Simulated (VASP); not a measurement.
# GaCo (P4/mmm) in VASP: a series of runs

GaCo is run at these levels: PBEsol; tasks: single point.

Program: VASP 6.6.1. These are calculated values, not measurements. Logs are shortened: lines on timing, memory, paths and dates and some standing lists are left out, and cuts for length are marked.

## Step 1: The cell of the first run

The structure is tetragonal, space group P4/mmm (No. 123). The conventional cell has a = 2.768 Å, b = 2.768 Å, c = 2.998 Å, α = 90.00°, β = 90.00°, γ = 90.00°. Within 3.3 Å of Ga (site symmetry 4/mmm) lie 8 Co at 2.47 Å and 6 Ga at 2.77 to 3.00 Å. Within 3.3 Å of Co (site symmetry 4/mmm) lie 8 Ga at 2.47 Å and 6 Co at 2.77 to 3.00 Å.

## Step 2: Single point, PBEsol (strain -0.040 along x and y, +0.040 along z)

INCAR reads:

```
SYSTEM = GaCo
PREC = Accurate ; ENCUT = 520
EDIFF = 1E-7 ; ISMEAR = 0
SIGMA = 0.15 ; LREAL = .FALSE.
LASPH = .TRUE. ; NELM = 100
ALGO = Fast ; ISIF = 2
LWAVE = .FALSE. ; LCHARG = .FALSE.
GGA = PS ; NBANDS = 18
```

KPOINTS reads:

```
regular mesh
0
G
  16 16 16
  0 0 0
```

POSCAR reads:

```
GaCo
1.0
    2.7677760000      0.0000000000      0.0000000000
    0.0000000000      2.7677760000      0.0000000000
    0.0000000000      0.0000000000      2.9984240000
Ga Co
1 1
Direct
    0.5000000000      0.5000000000      0.5000000000
    0.0000000000      0.0000000000      0.0000000000
```

Potentials or basis: VASP PAW PBE potentials, release 64 (Ga_d, Co).

Started as:

```
$ cat potpaw_PBE.64/Ga_d/POTCAR potpaw_PBE.64/Co/POTCAR > POTCAR
$ mpirun -np 1 vasp_std > vasp.out
```

OUTCAR:

```text
SYSTEM = GaCo
   PREC = Accurate
   ENCUT = 520
   EDIFF = 1E-7
   ISMEAR = 0
   LREAL = .FALSE.
   LASPH = .TRUE.
   NELM = 100
   ISIF = 2
   GGA = PS

 ion  position               nearest neighbor table
   1  0.500  0.500  0.500-   2 2.47   2 2.47   2 2.47   2 2.47   2 2.47   2 2.47   2 2.47   2 2.47

   2  0.000  0.000  0.000-   1 2.47   1 2.47   1 2.47   1 2.47   1 2.47   1 2.47   1 2.47   1 2.47

  LATTYP: Found a simple tetragonal cell.
 ALAT       =     2.7677760000
 C/A-ratio  =     1.0833333333

  Lattice vectors:

 A1 = (   2.7677760000,   0.0000000000,   0.0000000000)
 A2 = (   0.0000000000,   2.7677760000,   0.0000000000)
 A3 = (   0.0000000000,   0.0000000000,   2.9984240000)

Analysis of symmetry for initial positions (statically):
=====================================================================
 Subroutine PRICEL returns:
 Original cell was already a primitive cell.

 Routine SETGRP: Setting up the symmetry group for a
 simple tetragonal supercell.

 Subroutine GETGRP returns: Found 16 space group operations
 (whereof 16 operations were pure point group operations)
 out of a pool of 16 trial point group operations.

The static configuration has the point symmetry D_4h.

Analysis of symmetry for dynamics (positions and initial velocities):
=====================================================================
 Subroutine PRICEL returns:
 Original cell was already a primitive cell.

 Routine SETGRP: Setting up the symmetry group for a
 simple tetragonal supercell.

 Subroutine GETGRP returns: Found 16 space group operations
 (whereof 16 operations were pure point group operations)
 out of a pool of 16 trial point group operations.

The dynamic configuration has the point symmetry D_4h.

 Subroutine INISYM returns: Found 16 space group operations
 (whereof 16 operations are pure point group operations),
 and found     1 'primitive' translations

----------------------------------------------------------------------------------------

                                     Primitive cell

  volume of cell :      22.9697

  direct lattice vectors                    reciprocal lattice vectors
     2.767776000  0.000000000  0.000000000     0.361300915  0.000000000  0.000000000
     0.000000000  2.767776000  0.000000000     0.000000000  0.361300915  0.000000000
     0.000000000  0.000000000  2.998424000     0.000000000  0.000000000  0.333508536

  length of vectors
     2.767776000  2.767776000  2.998424000     0.361300915  0.361300915  0.333508536

  position of ions in fractional coordinates (direct lattice)
     0.500000000  0.500000000  0.500000000
     0.000000000  0.000000000  0.000000000

  ion indices of the primitive-cell ions
   primitive index   ion index
                 1           1
                 2           2

----------------------------------------------------------------------------------------

 KPOINTS: regular mesh

Automatic generation of k-mesh.
 Grid dimensions read from file:
 generate k-points for:   16   16   16

 Generating k-lattice:

  Cartesian coordinates                     Fractional coordinates (reciprocal lattice)
     0.022581307  0.000000000  0.000000000     0.062500000  0.000000000  0.000000000
     0.000000000  0.022581307  0.000000000     0.000000000  0.062500000  0.000000000
     0.000000000  0.000000000  0.020844284     0.000000000  0.000000000  0.062500000

  Length of vectors
     0.022581307  0.022581307  0.020844284

  Shift w.r.t. Gamma in fractional coordinates (k-lattice)
     0.000000000  0.000000000  0.000000000

 Subroutine IBZKPT returns following result:
 ===========================================

 Found    405 irreducible k-points:

 Following reciprocal coordinates:
            Coordinates               Weight
  0.000000  0.000000  0.000000      1.000000
  0.062500  0.000000  0.000000      4.000000
  0.125000  0.000000  0.000000      4.000000
  0.187500  0.000000  0.000000      4.000000
  0.250000  0.000000  0.000000      4.000000
  0.312500  0.000000  0.000000      4.000000
[... 16 lines left out ...]
  0.437500  0.125000  0.000000      8.000000
  0.500000  0.125000  0.000000      4.000000
 [... further k-points ...]
   k-points           NKPTS =    405   k-points in BZ     NKDIM =    405   number of bands    NBANDS=     18
   number of dos      NEDOS =    301   number of ions     NIONS =      2
   total plane-waves  NPLWV =  13824
   dimension x,y,z NGX =    24 NGY =   24 NGZ =   24
   dimension x,y,z NGXF=    48 NGYF=   48 NGZF=   48
   ions per type =               1   1
   NGX,Y,Z   is equivalent  to a cutoff of  14.42, 14.42, 13.31 a.u.
   NGXF,Y,Z  is equivalent  to a cutoff of  28.83, 28.83, 26.61 a.u.
 SYSTEM =  GaCo
   PREC   = accura    normal or accurate (medium, high low for compatibility)
   ISTART =      0    job   : 0-new  1-cont  2-samecut
   ICHARG =      2    charge: 1-file 2-atom 10-const
   ISPIN  =      1    spin polarized calculation?
   LNONCOLLINEAR =      F non collinear calculations
   LSORBIT =      F    spin-orbit coupling
   LASPH  =      T    aspherical Exc in radial PAW
   ENCUT  =  520.0 eV  38.22 Ry    6.18 a.u.   5.15  5.15  5.58*2*pi/ulx,y,z
   NELM   =    100;   NELMIN=  2; NELMDL= -5     # of ELM steps
   EDIFF  = 0.1E-06   stopping-criterion for ELM
   LREAL  =      F    real-space projection
   EDIFFG = 0.1E-05   stopping-criterion for IOM
   NSW    =      0    number of steps for IOM
   IBRION =     -1    ionic relax: 0-MD 1-quasi-New 2-CG
   NFREE  =      0    steps in history (QN), initial steepest desc. (CG)
   ISIF   =      2    stress and relaxation
   ISYM   =      2    0-nonsym 1-usesym 2-fastsym
   POTIM  = 0.5000    time-step for ionic-motion
   TEBEG  =    0.0;   TEEND  =   0.0 temperature during run
   PSTRESS=    0.0 pullay stress
   NELECT =      22.0000    total number of electrons
   NUPDOWN=      -1.0000    fix difference up-down
   EMIN   =  10.00;   EMAX   =-10.00  energy-range for DOS
   EFERMI =   0.00;   METHOD = LEGACY
   ISMEAR =     0;   SIGMA  =   0.15  broadening in eV -4-tet -1-fermi 0-gaus
   EFERMI_NEDOS =   21; number of points for ismear=-14 and -15
   IALGO  =     68    algorithm
   IMIX   =      4    mixing-type and parameters
     AMIX     =   0.40;   BMIX     =  1.00
     AMIX_MAG =   1.60;   BMIX_MAG =  1.00
  volume/ion in A,a.u.               =      11.48        77.50
  Fermi-wavevector in a.u.,A,eV,Ry     =   1.613730  3.049507 35.431245  2.604123
  Thomas-Fermi vector in A             =   2.708752
   LORBIT       =      0    0 simple, 1 ext, 2 COOP (PROOUT), +10 PAW based schemes
   GGA     = PS    functional components
   LHFCALC =     F    Hartree Fock is set to
   AEXX    =    0.0000 exact exchange contribution
   IVDW    =     0    specifies the selected vdW correction
   LEPSILON=     F    determine dielectric tensor
   LRPA    =     F    only Hartree local field effects (RPA)
 non-spin polarized calculation
 RMM-DIIS sequential band-by-band and
 Gauss-broadening in eV      SIGMA  =   0.15
  energy-cutoff  :      520.00
  volume of cell :       22.97
 maximum number of plane-waves:       638
 NGX is ok and might be reduce to    24
   NGX = 11   NGY = 11   NGZ = 11

 number of electron      21.9999997 magnetization

 Free energy of the ion-electron system (eV)
  ---------------------------------------------------
  ext. energy  EPLUGINS =         0.00000000
  ---------------------------------------------------
  free energy    TOTEN  =       -11.76755720 eV

  energy without entropy =      -11.75562641  energy(sigma->0) =      -11.76159181

 E-fermi :   9.9977     XC(G=0): -13.5675

 val. band max:        9.9927244634   @ k =   0.2500   0.1875   0.5000
 cond. band min:      10.0106369238   @ k =   0.1250   0.0625   0.3750
 fundamental gap:      0.0179124604
 Fermi energy:         9.9976854821

 k-point     1 :       0.0000    0.0000    0.0000
  band No.  band energies     occupation
      1      -5.1187      2.00000
      2      -5.0337      2.00000
      3      -4.6862      2.00000
      4      -4.6862      2.00000
      5      -4.6500      2.00000
      6      -2.3000      2.00000
[... 10 lines left out ...]
     17      23.9667      0.00000
     18      32.9286      0.00000

 k-point     2 :       0.0625    0.0000    0.0000
  band No.  band energies     occupation
      1      -5.1085      2.00000
      2      -5.0269      2.00000
      3      -4.6920      2.00000
      4      -4.6850      2.00000
      5      -4.6552      2.00000
      6      -2.2205      2.00000
[... 10 lines left out ...]
     17      24.4757      0.00000
     18      31.9978      0.00000

 k-point     3 :       0.1250    0.0000    0.0000
  band No.  band energies     occupation
      1      -5.0842      2.00000
      2      -5.0038      2.00000
      3      -4.7083      2.00000
      4      -4.6815      2.00000
      5      -4.6700      2.00000
      6      -1.9811      2.00000
[... 10 lines left out ...]
     17      26.1057      0.00000
     18      30.6861      0.00000

 k-point     4 :       0.1875    0.0000    0.0000
  band No.  band energies     occupation
      1      -5.0586      2.00000
      2      -4.9604      2.00000
      3      -4.7328      2.00000
      4      -4.6920      2.00000
      5      -4.6763      2.00000
      6      -1.5810      2.00000
[... 375 lines left out ...]
      4      -4.7766      2.00000
      5      -4.6876      2.00000
      6       0.8417      2.00000
[... 10 lines left out ...]
     17      24.0748      0.00000
     18      25.7404      0.00000

 k-point    23 :       0.4375    0.1250    0.0000
  band No.  band energies     occupation
      1      -4.9479      2.00000
      2      -4.8322      2.00000
      3      -4.8281      2.00000
      4      -4.7423      2.00000
      5      -4.6852      2.00000
      6       1.7921      2.00000
[... 10 lines left out ...]
     17      22.6465      0.00000
     18      24.9935      0.00000

 k-point    24 :       0.5000    0.1250    0.0000
  band No.  band energies     occupation
      1      -4.9451      2.00000
      2      -4.8380      2.00000
      3      -4.8342      2.00000
      4      -4.7304      2.00000
      5      -4.6843      2.00000
      6       2.5233      2.00000
[... 10 lines left out ...]
     17      21.8282      0.00000
     18      24.7039      0.00000

 [... further k-points ...]

------------------------ aborting loop because EDIFF is reached ----------------------------------------

  FORCE on cell =-STRESS in cart. coord.  units (eV):
  Direction    XX          YY          ZZ          XY          YZ          ZX
  --------------------------------------------------------------------------------------
  -------------------------------------------------------------------------------------
  Total        0.1583048      0.1583048     -0.3212226      0.0000000      0.0000000     -0.0000000
  in kB       11.0420495     11.0420495    -22.4058679      0.0000000      0.0000000     -0.0000000
  external PRESSURE =      -0.1072563 kB  Pullay stress =       0.0000000 kB

 VOLUME and BASIS-vectors are now :
 -----------------------------------------------------------------------------
  energy-cutoff  :      520.00
  volume of cell :       22.97
      direct lattice vectors                 reciprocal lattice vectors
     2.767776000  0.000000000  0.000000000     0.361300915  0.000000000  0.000000000
     0.000000000  2.767776000  0.000000000     0.000000000  0.361300915  0.000000000
     0.000000000  0.000000000  2.998424000     0.000000000  0.000000000  0.333508536

 POSITION                                       TOTAL-FORCE (eV/Angst)
 -----------------------------------------------------------------------------------
      1.38389      1.38389      1.49921         0.000000      0.000000      0.000000
      0.00000      0.00000      0.00000         0.000000      0.000000      0.000000
 -----------------------------------------------------------------------------------
    total drift:                                0.000000      0.000000     -0.000000

  FREE ENERGIE OF THE ION-ELECTRON SYSTEM (eV)
  ---------------------------------------------------
  free  energy   TOTEN  =       -11.7675572005 eV

  energy  without entropy=      -11.7556264149  energy(sigma->0) =      -11.76159181
```

It took 3 min on 1 thread of AMD EPYC 7R13 (Zen 3), shared host; peak memory 0.26 GiB.

What came out:

| Property | Result |
| --- | --- |
| Free energy | -11.7676 eV |
| Pressure | 0.0 GPa |
| Band gap on the k mesh | zero (bands 11 and 12 overlap by 1.74 eV) |

Stress tensor (GPa, compression positive):
```
 1.10  0.00  0.00
 0.00  1.10  0.00
 0.00  0.00 -2.24
```

Levels at points of the mesh, in eV from the Fermi level:
```csv
k point,band 8,band 9,band 10,band 11,band 12,band 13,band 14,band 15
"(0.00, 0.00, 0.00)",-2.58,-0.67,-0.67,-0.47,3.59,6.43,6.43,10.19
"(0.50, 0.00, 0.00)",-2.29,-2.10,-1.49,-0.66,0.48,9.98,11.17,11.38
"(0.50, 0.50, 0.00)",-2.79,-2.24,-1.34,-1.34,0.02,2.87,4.01,10.78
"(0.00, 0.00, 0.50)",-2.45,-1.51,-1.51,-0.48,-0.20,11.35,11.35,12.25
"(0.50, 0.00, 0.50)",-3.06,-2.55,-1.08,-0.98,-0.22,2.42,3.24,12.76
"(0.50, 0.50, 0.50)",-4.13,-0.21,0.04,1.05,4.06,4.08,4.08,4.78
```

Caveat: the cell differs from its parent crystal (strain -0.040 along x and y, +0.040 along z); the PAW data sets were made with another functional, which shifts forces and pressure a little; the run has no spin polarisation.

## Step 3: Single point, PBEsol (strain +0.040 along x and y, -0.040 along z)

INCAR reads:

```
SYSTEM = GaCo
PREC     = Accurate       ! precision mode
ENCUT    = 520            ! plane-wave cutoff, eV
EDIFF    = 1E-7           ! SCF threshold, eV
ISMEAR   = 0              ! smearing method
SIGMA    = 0.15           ! smearing width, eV
LREAL    = .False.        ! projectors in reciprocal space
LASPH    = .True.         ! aspherical terms in the spheres
NELM     = 100            ! most SCF steps
ALGO     = Fast           ! electronic algorithm
ISIF     = 2              ! what is computed and relaxed
LWAVE    = .False.        ! write WAVECAR
LCHARG   = .False.        ! write CHGCAR
GGA      = PS             ! functional
NBANDS   = 18             ! bands
```

KPOINTS reads:

```
Automatic mesh
0
Gamma
  16 16 16
  0 0 0
```

POSCAR reads:

```
GaCo
1.0
    2.9984240000      0.0000000000      0.0000000000
    0.0000000000      2.9984240000      0.0000000000
    0.0000000000      0.0000000000      2.7677760000
Ga Co
1 1
Direct
    0.5000000000      0.5000000000      0.5000000000
    0.0000000000      0.0000000000      0.0000000000
```

Potentials or basis: VASP PAW PBE potentials, release 64 (Ga_d, Co).

Started as:

```
$ cat potpaw_PBE.64/Ga_d/POTCAR potpaw_PBE.64/Co/POTCAR > POTCAR
$ mpirun -np 1 vasp_std > vasp.out
```

Run time: 2.8 min. Hardware: 1 thread of AMD EPYC 7R13 (Zen 3), shared host; peak memory 0.27 GiB.

It converged, with:

- Free energy: -11.6620 eV
- Pressure: -13.0 GPa
- Band gap on the k mesh: zero (bands 11 and 12 overlap by 1.64 eV)

Stress tensor (GPa, compression positive):
```
-15.76   0.00   0.00
  0.00 -15.76   0.00
  0.00   0.00  -7.52
```

Levels at points of the mesh, in eV from the Fermi level:
| k point | band 7 | band 8 | band 9 | band 10 | band 11 | band 12 | band 13 | band 14 | band 15 | band 16 |
| --- | --- | --- | --- | --- | --- | --- | --- | --- | --- | --- |
| (0.00, 0.00, 0.00) | -2.33 | -2.32 | -0.73 | -0.48 | -0.48 | 4.22 | 4.22 | 7.06 | 10.21 | 10.30 |
| (0.50, 0.00, 0.00) | -6.62 | -2.14 | -1.75 | -1.17 | -0.48 | -0.02 | 9.36 | 10.92 | 11.25 | 11.62 |
| (0.50, 0.50, 0.00) | -3.22 | -3.22 | -2.44 | -0.83 | -0.83 | -0.28 | 1.88 | 2.54 | 12.57 | 16.37 |
| (0.00, 0.00, 0.50) | -6.36 | -1.98 | -1.69 | -1.69 | -0.69 | 0.61 | 10.14 | 10.14 | 11.36 | 11.82 |
| (0.50, 0.00, 0.50) | -2.97 | -2.46 | -2.15 | -1.19 | -1.10 | -0.09 | 2.28 | 3.41 | 10.63 | 14.15 |
| (0.50, 0.50, 0.50) | -3.73 | -3.73 | -0.22 | 0.01 | 0.51 | 3.89 | 3.89 | 3.89 | 4.11 | 4.98 |

Caveat: the cell differs from its parent crystal (strain +0.040 along x and y, -0.040 along z); the cell stands under tension; the PAW data sets were made with another functional, which shifts forces and pressure a little; the run has no spin polarisation.

## Step 4: Single point, PBEsol (strain +0.000 along x and y, +0.040 along z)

INCAR reads:

```
SYSTEM = GaCo
PREC = Accurate
ENCUT = 520
EDIFF = 1E-7
ISMEAR = 0
SIGMA = 0.15
LREAL = .FALSE.
LASPH = .TRUE.
NELM = 60
ALGO = Fast
ISIF = 2
LWAVE = .FALSE.
LCHARG = .FALSE.
GGA = PS
NBANDS = 18
```

KPOINTS reads:

```
regular mesh
0
G
  16 16 16
  0 0 0
```

POSCAR reads:

```
GaCo
1.0
    2.8831000000      0.0000000000      0.0000000000
    0.0000000000      2.8831000000      0.0000000000
    0.0000000000      0.0000000000      2.9984240000
Ga Co
1 1
Direct
    0.5000000000      0.5000000000      0.5000000000
    0.0000000000      0.0000000000      0.0000000000
```

Started as:

```
$ cat potpaw_PBE.64/Ga_d/POTCAR potpaw_PBE.64/Co/POTCAR > POTCAR
$ mpirun -np 1 vasp_std > vasp.out
```

Wall time 3.1 min (1 thread of AMD EPYC 7R13 (Zen 3), shared host); peak memory 0.27 GiB.

Results (log left out):

```
Free energy            : -11.6857 eV
Pressure               : -13.7 GPa
Band gap on the k mesh : zero (bands 11 and 12 overlap by 1.54 eV)
```

Stress tensor (GPa, compression positive):
```
-13.30   0.00   0.00
  0.00 -13.30   0.00
  0.00   0.00 -14.36
```

Levels at points of the mesh, in eV from the Fermi level:
```
           k point  band 8  band 9  band 10  band 11  band 12  band 13  band 14  band 15
(0.00, 0.00, 0.00)   -2.35   -0.65    -0.65    -0.56     4.20     5.52     5.52    10.24
(0.50, 0.00, 0.00)   -2.10   -1.75    -1.48    -0.64     0.23     9.71    10.74    11.19
(0.50, 0.50, 0.00)   -2.77   -2.19    -1.18    -1.18    -0.13     2.22     3.28    10.55
(0.00, 0.00, 0.50)   -2.18   -1.49    -1.49    -0.56    -0.06    10.37    10.37    11.61
(0.50, 0.00, 0.50)   -2.89   -2.34    -1.06    -1.01    -0.22     2.04     2.90    11.45
(0.50, 0.50, 0.50)   -3.79   -0.20    -0.10     0.41     3.81     3.81     3.83     4.51
```

Caveat: the cell differs from its parent crystal (strain +0.000 along x and y, +0.040 along z); the cell stands under tension; the PAW data sets were made with another functional, which shifts forces and pressure a little; the run has no spin polarisation. Spin polarisation is off, so any magnetic state and its effect on volume and gap are missing.

## Step 5: Overview

| cell | gap on the mesh (eV) | pressure (GPa) |
| --- | --- | --- |
| a = 2.768, b = 2.768, c = 2.998 Å, 2 atoms | none | 0.0 |
| a = 2.998, b = 2.998, c = 2.768 Å, 2 atoms | none | -13.0 |
| a = 2.883, b = 2.883, c = 2.998 Å, 2 atoms | none | -13.7 |

Alike in all rows: task single point; level PBEsol; potentials or basis VASP PAW PBE potentials, release 64 (Ga_d, Co); no spin polarisation; k mesh 16 × 16 × 16; cutoff (eV) 520; smearing gaussian 0.15 eV.

Caveats: the PAW data sets were made with another functional, which shifts forces and pressure a little; the run has no spin polarisation; the cell stands under tension (at least some runs).

Absolute energies hang on the potentials; compare differences alone.
